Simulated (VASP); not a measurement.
Runs of VASP 6.6.1 on HgTe. The typed cell holds 6 atoms: a = 4.642 Å, b = 4.598 Å, c = 10.348 Å, α = 90.32°, β = 90.02°, γ = 120.17°. 

```tsv
k mesh	gap on the mesh (eV)	pressure (GPa)	largest force (eV/Å)
1 × 1 × 1	1.00	20.1	2.98
2 × 2 × 1	0.64	4.8	(c)
6 × 6 × 2	0.59	(b)	2.68
4 × 4 × 2	0.59	(a)	2.68
```

Alike in all rows: task single point; level r2SCAN; potentials or basis VASP PAW PBE potentials, release 64 (Hg, Te); no spin polarisation; cell as given; cutoff (eV) 520; smearing gaussian 0.02 eV.

Q: Estimate the missing entries.

A: (a) 2.4; (b) 2.3; (c) 2.72.

Caveats: some runs use coarse meshes; the PAW data sets were made with another functional, which shifts forces and pressure a little; spin-orbit coupling is left out, which moves the levels of the heavy elements.

A k mesh can miss the band edges, and the runs leave out spin-orbit coupling on Hg, Te.

Time and hardware: 4 timed runs behind this (r2SCAN single point; inputs of 6 atoms) took 80 s to 17 min of wall time each, on one MPI rank of various AMD EPYC and Intel Xeon processors. The hosts were shared with other jobs, which can slow a run.
